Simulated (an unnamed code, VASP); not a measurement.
CaF2: VASP beside the unnamed code

The input INCAR:

```
PREC = Accurate
ENCUT = 600
EDIFF = 1E-6
ISMEAR = 0
SIGMA = 0.05
LREAL = F
LASPH = T
NELM = 120
ALGO = Normal
ISIF = 2
LWAVE = F
LCHARG = F
GGA = PE
NBANDS = 19
GGA_COMPAT = F
```

The input KPOINTS:

```
regular mesh
0
Gamma
  8 8 8
```

POSCAR

```
CaF2
1.0
    0.0000000000      2.7552183365      2.8103227032
    2.7552183365      0.0000000000      2.8103227032
    2.7552183365      2.7552183365      0.0000000000
Ca F
1 2
Direct
    0.0000000000      0.0000000000      0.0000000000
    0.2500000000      0.2500000000      0.2500000000
    0.7500000000      0.7500000000      0.7500000000
```

Input for the unnamed code:

```yaml
crystal:
  lattice:
    - [0.0, 2.7552183365, 2.8103227032]
    - [2.7552183365, 0.0, 2.8103227032]
    - [2.7552183365, 2.7552183365, 0.0]
  atoms:
    - { symbol: Ca, position: [0.0, 0.0, 0.0] }
    - { symbol: F, position: [0.25, 0.25, 0.25] }
    - { symbol: F, position: [0.75, 0.75, 0.75] }
basis:
  ecutwfc: 420
kpoints:
  mp_grid: { grid: [8, 8, 8] }
hamiltonian:
  xc: pbe
scf:
  occupations: { method: gaussian, width: 0.05 }
output:
  forces: true
  stress: true
  eigenvalues: true
```

Change from the starting cell: strain +0.0200 x Voigt [0, 0, 1, 0, 0, 0], atoms carried along.

Alike in both runs: task single point; functional PBE; k mesh 8 × 8 × 8; occupations gaussian, width 0.05 eV; no spin polarisation.

```csv
,VASP,unnamed code
version,VASP 6.6.1,unnamed code
potentials or method,"VASP PAW PBE potentials, release 64 (Ca_sv, F), cutoff 600 eV","scalar-relativistic, plane waves, PAW"
valence electrons in the cell,24,24
```

The unnamed code gave:

```
gap on the k mesh at the Fermi level (eV)                     : 6.99
least direct gap on the mesh (eV)                             : 7.23
pressure (GPa)                                                : -1.4
traceless stress, the component that is largest in VASP (GPa) : -1.49
```

Problem. What did VASP give for the same quantities?

Solution. gap on the k mesh at the Fermi level (eV): 6.97; least direct gap on the mesh (eV): 7.21; pressure (GPa): -1.3; traceless stress, the component that is largest in VASP (GPa): -1.48.

Time and hardware:

|  | VASP | unnamed code |
| --- | --- | --- |
| wall time | not given | 2.1 s |
| run on | 1 core | 1 thread |
| processor | Intel Xeon 8259CL | AMD EPYC 7R43 (Zen 3) |
| launch command | `mpirun -np 1 vasp_std > vasp.out` | `dft run input.yaml --threads 1 --pin off --max-ram 2560MiB --backend cpu --events-out ev --progress --plain --runs-dir out` |

Each run was timed once on a host shared with other jobs, which can slow it. A run may also have computed things that aren't shown. The unnamed code was a development build. These times show the scale of the cost.
